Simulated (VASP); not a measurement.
Input of a VASP 6.6.1 run:

POSCAR

```
CuF3
1.0
    3.6466980900      0.0000000000      0.0000000000
    0.0000000000      3.6466980900      0.0000000000
    0.0000000000      0.0000000000      3.6466980900
Cu F
1 3
Direct
    0.0000000000      0.0000000000      0.0000000000
    0.5000000000      0.0000000000      0.0000000000
    0.0000000000      0.5000000000      0.0000000000
    0.0000000000      0.0000000000      0.5000000000
```

INCAR.step1

```
PREC = Accurate ; ENCUT = 520
EDIFF = 1E-6 ; ISMEAR = 0
SIGMA = 0.0148 ; LREAL = F
LASPH = T ; NELM = 200
ALGO = Normal ; ISIF = 2
LWAVE = F ; LCHARG = T
ISPIN = 2 ; MAGMOM = 2 0 0 0
LMAXMIX = 4 ; LDAU = T
LDAUTYPE = 2 ; LDAUL = 2 -1
LDAUU = 1.98 0 ; LDAUJ = 0 0
LDAUPRINT = 1 ; GGA = PE
NBANDS = 28 ; GGA_COMPAT = F
NEDOS = 2001 ; LORBIT = 11
```

File KPOINTS.step1:

```
regular mesh
0
Gamma
  7 7 7
```

File INCAR.step2:

```
PREC = Accurate ; ENCUT = 520
EDIFF = 1E-6 ; ISMEAR = -5
SIGMA = 0.0148 ; LREAL = F
LASPH = T ; NELM = 200
ALGO = Normal ; ISIF = 2
LWAVE = F ; LCHARG = F
ISPIN = 2 ; MAGMOM = 2 0 0 0
LORBIT = 11 ; LMAXMIX = 4
LDAU = T ; LDAUTYPE = 2
LDAUL = 2 -1 ; LDAUU = 1.98 0
LDAUJ = 0 0 ; LDAUPRINT = 1
GGA = PE ; NBANDS = 28
NEDOS = 2001 ; ICHARG = 11
GGA_COMPAT = F
```

The input KPOINTS.step2:

```
regular mesh
0
Gamma
  11 11 11
```

Potentials or basis: VASP PAW PBE potentials, release 64 (Cu, F).

Command:

```bash
$ cat potpaw_PBE.64/Cu/POTCAR potpaw_PBE.64/F/POTCAR > POTCAR
$ cp INCAR.step1 INCAR
$ cp KPOINTS.step1 KPOINTS
$ mpirun -np 1 vasp_std > vasp.out
$ cp INCAR.step2 INCAR
$ cp KPOINTS.step2 KPOINTS
$ mpirun -np 1 vasp_std > vasp.out
```

Question: What does it give for the net moment?

Answer: 0.00 μB per cell.

Eigenvalues of the final occupation matrices:
| site | spin | trace | eigenvalues |
| --- | --- | --- | --- |
| site 1 d | 1 | 4.51 | 0.77 0.77 0.99 0.99 0.99 |
| site 1 d | 2 | 4.50 | 0.77 0.77 0.99 0.99 0.99 |

Cost: the VASP run behind this (4 atoms in its input) needed 3.9 min (wall time) on one MPI rank of Intel Xeon (Emerald Rapids). The host was shared, so the time is rough.
